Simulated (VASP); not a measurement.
# CdS (F-43m) in VASP: vibrations by perturbation theory with LDA

Aim: the vibrations by perturbation theory of CdS with LDA.

Program: VASP 6.6.1. These are calculated values, not measurements. Logs are shortened: lines on timing, memory, paths and dates and some standing lists are left out, and cuts for length are marked.

### Step 1. The cell of the first run

The structure is cubic, space group F-43m (No. 216). Conventional cell: a = 5.833 Å, b = 5.833 Å, c = 5.833 Å, α = 90.00°, β = 90.00°, γ = 90.00°. Within 3.3 Å of Cd (site symmetry -43m) lie 4 S at 2.53 Å. Within 3.3 Å of S (site symmetry -43m) lie 4 Cd at 2.53 Å.

### Step 2. Vibrations by perturbation theory, LDA

Contents of INCAR:

```
PREC = Accurate
ENCUT = 500
EDIFF = 1E-8
ISMEAR = 0
SIGMA = 0.01
LREAL = False
LASPH = True
NELM = 120
ALGO = Normal
ISIF = 2
LWAVE = False
LCHARG = True
GGA = CA
IBRION = 8
NSW = 1
LEPSILON = True
GGA_COMPAT = False
```

Contents of KPOINTS:

```
Automatic mesh
0
Gamma
  6 6 6
```

Contents of POSCAR:

```
CdS
1.0
    0.0000000000      2.9165000000      2.9165000000
    2.9165000000      0.0000000000      2.9165000000
    2.9165000000      2.9165000000      0.0000000000
Cd S
1 1
Direct
    0.0000000000      0.0000000000      0.0000000000
    0.2500000000      0.2500000000      0.2500000000
```

Potentials or basis: VASP PAW LDA potentials, release 64 (Cd, S).

Command:

```console
$ cat potpaw_LDA.64/Cd/POTCAR potpaw_LDA.64/S/POTCAR > POTCAR
$ mpirun -np 1 vasp_std > vasp.out
```

OUTCAR:

```text
PREC = Accurate
   ENCUT = 500
   EDIFF = 1E-8
   ISMEAR = 0
   LREAL = False
   LASPH = True
   NELM = 120
   ISIF = 2
   GGA = CA
   IBRION = 8
   NSW = 1
   LEPSILON = True

 ion  position               nearest neighbor table
   1  0.000  0.000  0.000-   2 2.53   2 2.53   2 2.53   2 2.53
   2  0.250  0.250  0.250-   1 2.53   1 2.53   1 2.53   1 2.53

  LATTYP: Found a face centered cubic cell.
 ALAT       =     5.8330000000

  Lattice vectors:

 A1 = (   0.0000000000,   2.9165000000,   2.9165000000)
 A2 = (   2.9165000000,   0.0000000000,   2.9165000000)
 A3 = (   2.9165000000,   2.9165000000,   0.0000000000)

Analysis of symmetry for initial positions (statically):
=====================================================================
 Subroutine PRICEL returns:
 Original cell was already a primitive cell.

 Routine SETGRP: Setting up the symmetry group for a
 face centered cubic supercell.

 Subroutine GETGRP returns: Found 24 space group operations
 (whereof 24 operations were pure point group operations)
 out of a pool of 48 trial point group operations.

The static configuration has the point symmetry T_d .

Analysis of symmetry for dynamics (positions and initial velocities):
=====================================================================
 Subroutine PRICEL returns:
 Original cell was already a primitive cell.

 Routine SETGRP: Setting up the symmetry group for a
 face centered cubic supercell.

 Subroutine GETGRP returns: Found 24 space group operations
 (whereof 24 operations were pure point group operations)
 out of a pool of 48 trial point group operations.

The dynamic configuration has the point symmetry T_d .

 Subroutine INISYM returns: Found 24 space group operations
 (whereof 24 operations are pure point group operations),
 and found     1 'primitive' translations

----------------------------------------------------------------------------------------

                                     Primitive cell

  volume of cell :      49.6153

  direct lattice vectors                    reciprocal lattice vectors
     0.000000000  2.916500000  2.916500000    -0.171438368  0.171438368  0.171438368
     2.916500000  0.000000000  2.916500000     0.171438368 -0.171438368  0.171438368
     2.916500000  2.916500000  0.000000000     0.171438368  0.171438368 -0.171438368

  length of vectors
     4.124553855  4.124553855  4.124553855     0.296939964  0.296939964  0.296939964

  position of ions in fractional coordinates (direct lattice)
     0.000000000  0.000000000  0.000000000
     0.250000000  0.250000000  0.250000000

  ion indices of the primitive-cell ions
   primitive index   ion index
                 1           1
                 2           2

----------------------------------------------------------------------------------------

 KPOINTS: Automatic mesh

Automatic generation of k-mesh.
 Grid dimensions read from file:
 generate k-points for:    6    6    6

 Generating k-lattice:

  Cartesian coordinates                     Fractional coordinates (reciprocal lattice)
    -0.028573061  0.028573061  0.028573061     0.166666667  0.000000000  0.000000000
[... 394 lines left out ...]
  ---------------------------------------------------
  free energy    TOTEN  =        -1.17962053 eV

  energy without entropy =       -1.17962053

------------------------ aborting loop because EDIFF is reached ----------------------------------------

--------------------------------------- Ionic step        2  -------------------------------------------

------------------------ aborting loop because EDIFF is reached ----------------------------------------

--------------------------------------- Ionic step        3  -------------------------------------------

------------------------ aborting loop because EDIFF is reached ----------------------------------------

 PIEZOELECTRIC TENSOR FIELD DIRECTION 3  (e Angst)
 -----------------------------------------------------------------------------
    -0.00039 -2.15230  0.00000           (  0.00000  0.03767  0.00000)
    -2.15230 -0.00039  0.00000           (  0.03767  0.00000  0.00000)
     0.00000  0.00000 -0.00071           (  0.00000  0.00000 -0.00000)

 PIEZOELECTRIC TENSOR FIELD DIRECTION 3  (C/m^2)
 -----------------------------------------------------------------------------
    -0.00013 -0.69502  0.00000
    -0.69502 -0.00013  0.00000
     0.00000  0.00000 -0.00023

--------------------------------------- Ionic step        4  -------------------------------------------

------------------------ aborting loop because EDIFF is reached ----------------------------------------

[... ionic steps 5 to 6 ...]

--------------------------------------- Ionic step        7  -------------------------------------------

 Free energy of the ion-electron system (eV)
  ---------------------------------------------------
  ---------------------------------------------------
  free energy    TOTEN  =        -0.10590518 eV

  energy without entropy =       -0.10590518

------------------------ aborting loop because EDIFF is reached ----------------------------------------

 INTERNAL STRAIN TENSOR  FOR ION    2  DIRECTION 1   (eV/Angst):
 -----------------------------------------------------------------------------
     0.01532  0.00000  0.00000
     0.00000 -0.00340 -5.87543
     0.00000 -5.87543 -0.00340

 MACROSCOPIC STATIC DIELECTRIC TENSOR (including local field effects in DFT)
 ------------------------------------------------------
           9.271228    -0.000000    -0.000000
           0.000000     9.271228     0.000000
           0.000000     0.000000     9.271228
 ------------------------------------------------------

 PIEZOELECTRIC TENSOR (including local field effects)  for field in x, y, z        (e  Angst)
          XX          YY          ZZ          XY          YZ          ZX
  --------------------------------------------------------------------------------
  x     0.00000     0.00000    -0.00000     0.00000    -2.17530     0.00000
  y     0.00000     0.00000     0.00000     0.00000     0.00000    -2.17530
  z     0.00000     0.00000    -0.00000    -2.17530     0.00000     0.00000

 PIEZOELECTRIC TENSOR (including local field effects)  for field in x, y, z        (C/m^2)
          XX          YY          ZZ          XY          YZ          ZX
  --------------------------------------------------------------------------------
  x     0.00000     0.00000    -0.00000     0.00000    -0.70245     0.00000
  y     0.00000     0.00000     0.00000     0.00000     0.00000    -0.70245
  z     0.00000     0.00000    -0.00000    -0.70245     0.00000     0.00000

 BORN EFFECTIVE CHARGES (including local field effects) (in |e|, cummulative output)
 ---------------------------------------------------------------------------------
 ion    1
    1     2.32283    -0.00000    -0.00000
    2     0.00000     2.32283     0.00000
    3     0.00000     0.00000     2.32283
 ion    2
    1    -2.32283     0.00000     0.00000
    2    -0.00000    -2.32283     0.00000
    3     0.00000    -0.00000    -2.32283

 INTERNAL STRAIN TENSOR FOR ION    2 for displacements in x,y,z  (eV/Angst):
          X           Y           Z          XY          YZ          ZX
  --------------------------------------------------------------------------------
  x     0.00000    -0.00000    -0.00000     0.00000    -5.87543     0.00000
  y    -0.00000     0.00000    -0.00000     0.00000     0.00000    -5.87543
  z    -0.00000    -0.00000     0.00000    -5.87543     0.00000     0.00000

 SECOND DERIVATIVES (NOT SYMMETRIZED)
 ------------------------------------
               1X          1Y          1Z          2X          2Y          2Z
  1X    -4.930275    0.000000    0.000000    4.930275    0.000000    0.000000
  1Y     0.000000   -4.930275    0.000000    0.000000    4.930275    0.000000
  1Z     0.000000    0.000000   -4.930275    0.000000    0.000000    4.930275
  2X     4.897884    0.000000    0.000000   -4.897884    0.000000    0.000000
  2Y     0.000000    4.897884    0.000000    0.000000   -4.897884    0.000000
  2Z     0.000000    0.000000    4.897884    0.000000    0.000000   -4.897884

 Eigenvectors and eigenvalues of the dynamical matrix
 ----------------------------------------------------

   1 f  =    6.931807 THz    43.553827 2PiTHz  231.220187 cm-1    28.667637 meV
             X         Y         Z           dx          dy          dz
      0.000000  0.000000  0.000000     0.433550    0.187407   -0.000000
      1.458250  1.458250  1.458250    -0.809074   -0.349733   -0.000000
[... 21 lines left out ...]
   6 f/i=    0.009511 THz     0.059758 2PiTHz    0.317248 cm-1     0.039334 meV
             X         Y         Z           dx          dy          dz
      0.000000  0.000000  0.000000    -0.284638    0.366666   -0.749300
      1.458250  1.458250  1.458250    -0.152526    0.196481   -0.401519

--------------------------------------------------------------------------------------------------------

 MACROSCOPIC STATIC DIELECTRIC TENSOR IONIC CONTRIBUTION
 ------------------------------------------------------
           4.004437    -0.000000    -0.000000
          -0.000000     4.004437    -0.000000
          -0.000000    -0.000000     4.004437
 ------------------------------------------------------

 ELASTIC MODULI CONTR FROM IONIC RELAXATION (kBar)
 Direction    XX          YY          ZZ          XY          YZ          ZX
 --------------------------------------------------------------------------------
 XX          -0.0000     -0.0000     -0.0000     -0.0000     -0.0000     -0.0000
 YY          -0.0000     -0.0000     -0.0000     -0.0000     -0.0000     -0.0000
 ZZ          -0.0000     -0.0000     -0.0000     -0.0000     -0.0000     -0.0000
 XY          -0.0000     -0.0000     -0.0000   -230.9634      0.0000      0.0000
 YZ          -0.0000     -0.0000     -0.0000      0.0000   -230.9634      0.0000
 ZX          -0.0000     -0.0000     -0.0000      0.0000      0.0000   -230.9634
 --------------------------------------------------------------------------------

 PIEZOELECTRIC TENSOR IONIC CONTR  for field in x, y, z        (C/m^2)
          XX          YY          ZZ          XY          YZ          ZX
  --------------------------------------------------------------------------------
  x     0.00000     0.00000     0.00000    -0.00000     0.90493    -0.00000
  y     0.00000     0.00000     0.00000    -0.00000    -0.00000     0.90493
  z     0.00000     0.00000     0.00000     0.90493    -0.00000    -0.00000
```

Run time: 7.9 min. Hardware: 1 thread of Intel Xeon 8481C, shared host; peak memory 0.22 GiB.

Results:

```
Electronic dielectric tensor (diagonal)                 : 9.27
Born charges (mean of the diagonal)                     : Cd +2.32; S -2.32 e
Highest phonon frequency at Γ, LO-TO splitting left out : 231 cm⁻¹
```

Phonon frequencies in cm⁻¹ (negative: imaginary):
```
              q point        frequencies
(0.000, 0.000, 0.000)  0 0 0 231 231 231
```

Electronic dielectric tensor:
```
9.27 0.00 0.00
0.00 9.27 0.00
0.00 0.00 9.27
```

Born effective charge tensors (e):
atom 1, Cd
```
2.32 0.00 0.00
0.00 2.32 0.00
0.00 0.00 2.32
```
atom 2, S
```
-2.32  0.00  0.00
 0.00 -2.32  0.00
 0.00  0.00 -2.32
```

Caveat: the cell stands under pressure or tension, which shifts response properties.
